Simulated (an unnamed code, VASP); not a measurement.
**Two plane-wave programs on LiBeS3**

The input INCAR:

```
SYSTEM = LiBeS3
PREC = Accurate
ENCUT = 600
EDIFF = 1E-6
ISMEAR = 0
SIGMA = 0.1
LREAL = .False.
LASPH = .True.
NELM = 80
ALGO = Normal
ISIF = 3
LWAVE = .False.
LCHARG = .False.
GGA = PE
IBRION = 2
NSW = 100
EDIFFG = -0.01
```

Contents of KPOINTS:

```
Automatic mesh
0
Gamma
  8 8 10
  0 0 0
```

POSCAR

```
LiBeS3
1.0
    4.6577287011      0.0000000000      0.0000000000
    0.0000000000      4.6577287011      0.0000000000
    0.0000000000      0.0000000000      4.1744189943
Li Be S
1 1 3
Direct
    0.5000000000      0.5000000000      0.2213852253
    0.0000000000      0.0000000000      0.0117919467
    0.0000000000      0.5000000000      0.1071331497
    0.5000000000      0.0000000000      0.1071331497
    0.0000000000      0.0000000000      0.5173079486
```

Input for the unnamed code:

```yaml
crystal:
  lattice:
    - [4.6577287011, 0.0, 0.0]
    - [0.0, 4.6577287011, 0.0]
    - [0.0, 0.0, 4.1744189943]
  atoms:
    - { symbol: Li, position: [0.5, 0.5, 0.2213852253] }
    - { symbol: Be, position: [0.0, 0.0, 0.0117919467] }
    - { symbol: S, position: [0.0, 0.5, 0.1071331497] }
    - { symbol: S, position: [0.5, 0.0, 0.1071331497] }
    - { symbol: S, position: [0.0, 0.0, 0.5173079486] }
basis:
  ecutwfc: 420
kpoints:
  mp_grid: { grid: [8, 8, 10] }
hamiltonian:
  xc: pbe
scf:
  occupations: { method: gaussian, width: 0.1 }
output:
  forces: true
  stress: true
  eigenvalues: true
  write_density: true
  write_potential: true
  elf: true
  volumetric_format: npy
relax:
  adjacent_minimum: "off"
  f_tol: 0.01
  max_steps: 80
  cell: { stress_tol: 0.05 }
```

Alike in both runs: task relaxation of cell and atoms; functional PBE; k mesh 8 × 8 × 10; occupations gaussian, width 0.1 eV; no spin polarisation.

|  | VASP | unnamed code |
| --- | --- | --- |
| version | VASP 6.6.1 | unnamed code |
| potentials or method | VASP PAW PBE potentials, release 64 (Li_sv, Be, S) | scalar-relativistic, plane waves, PAW |
| plane-wave cutoff (eV) | 600 | 420 |
| valence electrons in the cell | 23 | 23 |

|  | VASP | unnamed code | unnamed code less VASP |
| --- | --- | --- | --- |
| gap on the k mesh at the Fermi level, each at its own relaxed structure (eV) | none | none | - |
| relaxed volume (Å³/atom) | 17.86 | 17.90 | +0.033 |
| relaxed length of the cell vector where the two differ most in proportion (Å) | 4.198 | 4.203 | +0.0057 |

A gap of «none» marks a metal or a gap that the smearing closes.

Noted on VASP's run: the cutoff is under 1.25 times that of the potentials, so the pressure is a little rough.

How long it took:

- unnamed code: 114 s of wall time on 1 thread of an AMD EPYC 7R43 (Zen 3), started by `dft run input.yaml --threads 1 --pin off --max-ram 2048MiB --backend cpu --events-out ev --progress --plain --runs-dir out`.

Each time is that of a single run on a host shared with other jobs, which can slow it. The unnamed code's time covers its whole relaxation, of 8 steps. The unnamed code was a development build. These times show the scale of the cost.
